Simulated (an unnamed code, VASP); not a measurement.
## Ir: VASP beside the unnamed code

```
Ir
1.0
     0.00000    1.92696    1.92696
     1.92696    0.00000    1.92696
     1.92696    1.92696    0.00000
Ir
1
Direct
  0.00000 0.00000 0.00000
```

Alike in both runs: task single point; functional LDA; k mesh 8 × 8 × 8; occupations gaussian, width 0.1 eV; no spin polarisation.

|  | VASP | unnamed code |
| --- | --- | --- |
| version | VASP 6.6.1 | unnamed code |
| potentials or method | VASP PAW LDA potentials, release 64 (Ir), cutoff 520 eV | scalar-relativistic, plane waves, PAW |
| valence electrons in the cell | 9 | 17 |

|  | VASP | unnamed code | unnamed code less VASP |
| --- | --- | --- | --- |
| gap on the k mesh at the Fermi level (eV) | none | none | - |
| pressure (GPa) | -8.9 | -11.1 | -2.23 |

LDA's correlation is that of Perdew and Zunger in VASP and of Perdew and Wang (1992) in the unnamed code. A gap of «none» marks a metal or a gap that the smearing closes. VASP's potentials hold 9 valence electrons a cell and the unnamed code's 17, so a difference there can come from the potentials and not from the codes.

Neither program's run includes spin-orbit coupling.

Run times:

|  | VASP | unnamed code |
| --- | --- | --- |
| wall time | not given | 0.8 s |
| run on | 1 core | 4 threads |
| processor | Intel Xeon Platinum 8488C (Sapphire Rapids) | AMD EPYC 7R43 (Zen 3) |
| launch command | `mpirun -np 1 vasp_std > vasp.out` | `dft run input.yaml --threads 4 --pin off --max-ram 10240MiB --backend cpu --events-out ev --progress --plain --runs-dir out` |

Each run was timed once on a shared host, so it is rough. A run may also have computed things that aren't shown. The unnamed code was a development build. These times show the scale of the cost.
